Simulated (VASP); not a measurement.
Write the native input for VASP 6.6.1 that does the following.

```yaml
Task: single point
Functional: PBE
Potentials_or_basis: VASP PAW PBE potentials, release 64 (Al, Ni)
Cutoff: 520 eV
k_mesh: 10 × 10 × 10
Occupations: gaussian, width 0.1 eV
Spin: no spin polarisation
Dipole_correction: no
Further_INCAR_settings: ALGO = Fast; EDIFF = 1e-06; NBANDS = 32
```

The structure of AlNi2 lies in POSCAR:

```
AlNi2
1.0
    3.8680320145     -2.1813838854      0.0000000000
    3.8680320145      2.1813838854      0.0000000000
    0.0000000000      0.0000000000      4.1571602434
Al Ni
2 4
Direct
    0.1962770194      0.8037229806      0.2500000000
    0.8037229806      0.1962770194      0.7500000000
    0.5098251521      0.1540492232      0.2500000000
    0.8459507768      0.4901748479      0.2500000000
    0.1540492232      0.5098251521      0.7500000000
    0.4901748479      0.8459507768      0.7500000000
```

These files were run (other wordings do the same):

INCAR

```
SYSTEM = AlNi2
ALGO     = Fast           ! electronic algorithm
EDIFF    = 1E-6           ! SCF threshold, eV
ENCUT    = 520            ! plane-wave cutoff, eV
GGA      = PE             ! functional
ISIF     = 2              ! what is computed and relaxed
ISMEAR   = 0              ! smearing method
LASPH    = .True.         ! aspherical terms in the spheres
LCHARG   = .False.        ! write CHGCAR
LREAL    = .False.        ! projectors in reciprocal space
LWAVE    = .False.        ! write WAVECAR
NBANDS   = 32             ! bands
NELM     = 100            ! most SCF steps
PREC     = Accurate       ! precision mode
SIGMA    = 0.1            ! smearing width, eV
```

KPOINTS

```
k-points
0
Gamma
  10 10 10
  0 0 0
```

Potentials or basis: VASP PAW PBE potentials, release 64 (Al, Ni).

Launch:

```console
$ cat potpaw_PBE.64/Al/POTCAR potpaw_PBE.64/Ni/POTCAR > POTCAR
$ mpirun -np 1 vasp_std > vasp.out
```

Results of the run:

| Item | Value |
| --- | --- |
| Pressure | 0.1 GPa |
| Largest force | 0.013 eV/Å |
| Band gap on the k mesh | zero (bands 23 and 24 overlap by 2.89 eV) |

Run time: 3.7 min on 1 thread of Intel(R) Xeon(R) 6975P-C (Granite Rapids), on a shared host, peak memory 0.43 GiB.
